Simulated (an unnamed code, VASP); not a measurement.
## Two plane-wave programs on TaC

Contents of INCAR:

```
SYSTEM = TaC
PREC = Accurate
ENCUT = 600
EDIFF = 1E-6
ISMEAR = 0
SIGMA = 0.1
LREAL = .FALSE.
LASPH = .TRUE.
NELM = 120
ALGO = Normal
ISIF = 2
LWAVE = .FALSE.
LCHARG = .TRUE.
LELF = .TRUE.
LVHAR = .TRUE.
NBANDS = 14
GGA_COMPAT = .FALSE.
```

File KPOINTS:

```
Automatic mesh
0
G
  8 8 8
  0 0 0
```

File POSCAR:

```
TaC
1.0
    0.0000000000      2.2200000000      2.2200000000
    2.2200000000      0.0000000000      2.2200000000
    2.2200000000      2.2200000000      0.0000000000
Ta C
1 1
Direct
    0.0000000000      0.0000000000      0.0000000000
    0.5000000000      0.5000000000      0.5000000000
```

Input for the unnamed code:

```yaml
crystal:
  lattice:
    - [0.0, 2.22, 2.22]
    - [2.22, 0.0, 2.22]
    - [2.22, 2.22, 0.0]
  atoms:
    - { symbol: Ta, position: [0.0, 0.0, 0.0] }
    - { symbol: C, position: [0.5, 0.5, 0.5] }
basis:
  ecutwfc: 420
kpoints:
  mp_grid: { grid: [8, 8, 8] }
hamiltonian:
  xc: lda
  pseudopotentials: { kind: paw, paw: { folder: soft_1 } }
scf:
  occupations: { method: gaussian, width: 0.1 }
output:
  forces: true
  stress: true
  eigenvalues: true
```

Alike in both runs: task single point; functional LDA; k mesh 8 × 8 × 8; occupations gaussian, width 0.1 eV; no spin polarisation.

|  | VASP | unnamed code |
| --- | --- | --- |
| version | VASP 6.6.1 | unnamed code |
| potentials or method | VASP PAW LDA potentials, release 64 (Ta_pv, C), cutoff 600 eV | scalar-relativistic, plane waves, PAW |
| valence electrons in the cell | 15 | 17 |

```tsv
	VASP	unnamed code	unnamed code less VASP
gap on the k mesh at the Fermi level (eV)	none	none	-
pressure (GPa)	-4.5	-6.1	-1.61
```

LDA's correlation is that of Perdew and Zunger in VASP and of Perdew and Wang (1992) in the unnamed code. A gap of «none» marks a metal or a gap that the smearing closes. VASP's potentials hold 15 valence electrons a cell and the unnamed code's 17, so a difference there can come from the potentials and not from the codes.

Neither program's run includes spin-orbit coupling.

How long it took:

|  | unnamed code | VASP |
| --- | --- | --- |
| wall time | 0.29 s | not given |
| run on | 4 threads | 1 core |
| processor | Intel Xeon 6975P-C (Granite Rapids) | Intel Xeon 8259CL |
| launch command | `dft run input.yaml --threads 4 --pin off --max-ram 10240MiB --backend cpu --events-out ev --progress --plain --runs-dir out` | `mpirun -np 1 vasp_std > vasp.out` |

Each run was timed once on a host shared with other jobs, which can slow it. A time includes anything else that the run computed. The unnamed code was a development build.
